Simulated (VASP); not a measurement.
## NaScTe2: single point with r2SCAN+rVV10

Crystal: NaScTe2.

```
Na Te Sc
1.0
     4.27962    0.00000    0.00000
     0.00000    4.27962    0.00000
     0.00000    0.00000   12.44941
Na Te Sc
2 4 2
Direct
  0.50000 0.00000 0.89036
  0.00000 0.50000 0.10964
  0.50000 0.00000 0.14747
  0.00000 0.50000 0.39355
  0.50000 0.00000 0.60645
  0.00000 0.50000 0.85253
  0.50000 0.00000 0.36254
  0.00000 0.50000 0.63746
```

* Program: VASP 6.6.1
* Task: single point
* Functional: r2SCAN
* Dispersion: rVV10
* Potentials or basis: VASP PAW PBE potentials, release 64 (Na_pv, Te, Sc_sv)
* Cutoff: 520 eV
* k mesh: 6 × 6 × 2
* Occupations: fermi-dirac, width 0.03 eV
* Spin: no spin polarisation
* Dipole correction: no
* Further INCAR settings: ALGO = Normal; EDIFF = 1e-06; NBANDS = 40

| Property | Result |
| --- | --- |
| Pressure | 0.2 GPa |
| Largest force | 0.043 eV/Å |
| Band gap on the k mesh | 0.02 eV |

Forces in eV/Å, atoms in the order of the input:
```
Na   0.000  0.000  0.009
Na   0.000  0.000 -0.009
Te   0.000  0.000 -0.043
Te   0.000  0.000 -0.020
Te   0.000  0.000  0.020
Te   0.000  0.000  0.043
Sc   0.000  0.000  0.013
Sc   0.000  0.000 -0.013
```

Stress tensor (GPa, compression positive):
```
0.14 0.00 0.00
0.00 0.14 0.00
0.00 0.00 0.22
```

Levels at points of the mesh, in eV from the valence-band top:
| k point | band 27 | band 28 | band 29 | band 30 | band 31 | band 32 | band 33 | band 34 |
| --- | --- | --- | --- | --- | --- | --- | --- | --- |
| (0.00, 0.00, 0.00) | -0.43 | -0.28 | 0.00 | 0.00 | 0.02 | 0.47 | 1.12 | 1.28 |
| (0.50, 0.00, 0.00) | -1.43 | -1.43 | -0.06 | -0.06 | 1.93 | 1.93 | 1.98 | 1.98 |
| (0.50, 0.50, 0.00) | -1.49 | -1.49 | -1.31 | -1.31 | 1.23 | 1.23 | 1.89 | 1.89 |
| (0.00, 0.00, 0.50) | -0.22 | -0.22 | -0.22 | -0.22 | 0.02 | 0.47 | 1.12 | 1.28 |
| (0.50, 0.00, 0.50) | -1.14 | -1.14 | -0.06 | -0.06 | 1.80 | 1.80 | 1.95 | 1.95 |
| (0.50, 0.50, 0.50) | -1.85 | -1.85 | -1.37 | -1.37 | 1.53 | 1.53 | 1.70 | 1.70 |

Wall time 8.3 min on 1 thread of Intel(R) Xeon(R) Platinum 8488C (Sapphire Rapids) (shared host), peak memory 0.78 GiB.

Caveat: the smearing spreads over this small gap; semilocal functionals underestimate gaps, and a narrow one can read as zero; the PAW data sets were made with another functional, which shifts forces and pressure a little; spin-orbit coupling is left out, which moves the levels of the heavy elements. A k mesh can miss the band edges.
